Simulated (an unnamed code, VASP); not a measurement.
# One calculation of Sr, two programs

```
Sr
1.0
     4.31000    0.00000    0.00000
    -2.15500    3.73257    0.00000
     0.00000    0.00000    7.22625
Sr
2
Direct
  0.33333 0.66667 0.25000
  0.66667 0.33333 0.75000
```

Change from the starting cell: strain +0.000 along x and y, +0.025 along z, atoms carried along.

Alike in both runs: task single point; functional r2SCAN; k mesh 12 × 12 × 8; occupations gaussian, width 0.15 eV; no spin polarisation.

|  | VASP | unnamed code |
| --- | --- | --- |
| version | VASP 6.6.1 | unnamed code |
| potentials or method | VASP PAW PBE potentials, release 64 (Sr_sv) | scalar-relativistic, plane waves, PAW |
| plane-wave cutoff (eV) | 520 | 500 |
| valence electrons in the cell | 20 | 20 |

```tsv
	VASP	unnamed code	unnamed code less VASP
gap on the k mesh at the Fermi level (eV)	none	none	-
pressure (GPa)	-0.2	-0.2	-0.01
traceless stress, the component that is largest in VASP (GPa)	-0.27	-0.27	-0.001
```

VASP's potentials were made for PBE, not for r2SCAN. A gap of «none» marks a metal or a gap that the smearing closes. With one functional, cell and mesh, what is left measures potentials, basis and numerics.

Time and hardware:

|  | VASP | unnamed code |
| --- | --- | --- |
| wall time | not given | 23 s |
| run on | 1 core | 1 thread |
| processor | Intel Xeon Platinum 8259CL (Skylake/Cascade Lake) | Arm Neoverse V1 |
| launch command | `mpirun -np 1 vasp_std > vasp.out` | `dft run input.yaml --threads 1 --pin off --max-ram 2560MiB --backend cpu --events-out ev --progress --plain --runs-dir out` |

Each run was timed once on a host shared with other jobs, which can slow it. A run may also have computed things that aren't shown. The unnamed code was a development build.
